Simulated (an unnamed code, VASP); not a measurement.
**B3AsN2: VASP beside the unnamed code**

```
CELL_PARAMETERS angstrom
-1.42104 1.42104 6.06699
1.42104 -1.42104 6.06699
1.42104 1.42104 -6.06699
ATOMIC_POSITIONS crystal
N 0.18007 0.18007 0.00000
N 0.81993 0.81993 0.00000
B 0.75000 0.25000 0.50000
B 0.39029 0.89029 0.50000
B 0.10971 0.60971 0.50000
As 0.50000 0.50000 0.00000
```

Alike in both runs: task single point; functional r2SCAN; k mesh 12 × 12 × 12; no spin polarisation.

|  | VASP | unnamed code |
| --- | --- | --- |
| version | VASP 6.6.1 | unnamed code |
| potentials or method | VASP PAW PBE potentials, release 64 (N, B, As) | plane waves, PAW |
| plane-wave cutoff (eV) | 660 | 500 |
| occupations | gaussian, width 0.01 eV | fixed |
| valence electrons in the cell | 24 | 34 |

|  | VASP | unnamed code | unnamed code less VASP |
| --- | --- | --- | --- |
| gap on the k mesh at the Fermi level (eV) | 1.19 | 1.19 | -0.001 |
| pressure (GPa) | 1.0 | 0.0 | -0.98 |
| rms of the force components (eV/Å) | 0.028 | 0.000 | -0.0280 |

VASP's potentials were made for PBE, not for r2SCAN. VASP's potentials hold 24 valence electrons a cell and the unnamed code's 34, so a difference there can come from the potentials and not from the codes.

Run times:

|  | VASP | unnamed code |
| --- | --- | --- |
| wall time | not given | 21 s |
| run on | 1 core | 4 threads |
| processor | Intel Xeon 8259CL | AMD EPYC 7R43 (Zen 3) |
| launch command | `mpirun -np 1 vasp_std > vasp.out` | `dft run input.yaml --threads 4 --pin off --max-ram 6451MiB --backend cpu --events-out ev --progress --plain --runs-dir out` |

Each run was timed once on a host shared with other jobs, which can slow it. A run may also have computed things that aren't shown. The unnamed code was a development build. These times show the scale of the cost.
